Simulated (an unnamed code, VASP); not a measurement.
**One calculation of Sb, two programs**

```xyz
6
Lattice="7.1756 0.0000 0.0000 -3.5878 6.2142 0.0000 0.0000 0.0000 22.8100" Properties=species:S:1:pos:R:3 pbc="T T T"
Sb    2.3919    4.1428   13.7323
Sb   -1.1587    6.1941   13.7304
Sb    6.0160    2.0878   13.7295
Sb    1.2298    2.0538   15.3575
Sb    4.7905    4.1403   15.3551
Sb    1.2286    6.2306   15.3596
```

Alike in both runs: task single point; functional PBE; dispersion D4; k mesh 6 × 6 × 1; occupations gaussian, width 0.04 eV; no spin polarisation.

|  | VASP | unnamed code |
| --- | --- | --- |
| version | VASP 6.6.1 | unnamed code |
| potentials or method | VASP PAW PBE potentials, release 64 (Sb) | scalar-relativistic, plane waves, PAW |
| plane-wave cutoff (eV) | 400 | 420 |
| valence electrons in the cell | 30 | 90 |

```tsv
	VASP	unnamed code	unnamed code less VASP
gap on the k mesh at the Fermi level (eV)	1.35	1.34	-0.005
least direct gap on the mesh (eV)	1.52	1.55	+0.030
rms of the force components (eV/Å)	0.037	0.036	-0.0017
```

Atom by atom the forces differ by 0.047 eV/Å (rms over components). VASP's potentials hold 30 valence electrons a cell and the unnamed code's 90, so a difference there can come from the potentials and not from the codes.

Spin-orbit coupling is off throughout.

Time and hardware:

|  | VASP | unnamed code |
| --- | --- | --- |
| wall time | not given | 37 s |
| run on | 1 core | 4 threads |
| processor | virtual AMD Turin | Intel Xeon Platinum 8259CL (Skylake/Cascade Lake) |
| launch command | `mpirun -np 1 vasp_std > vasp.out` | `dft run input.yaml --threads 4 --pin off --max-ram 10240MiB --backend cpu --events-out ev --progress --plain --runs-dir out` |

Each time is that of a single run on a host shared with other jobs, which can slow it. A run may also have computed things that aren't shown. The unnamed code was a development build.
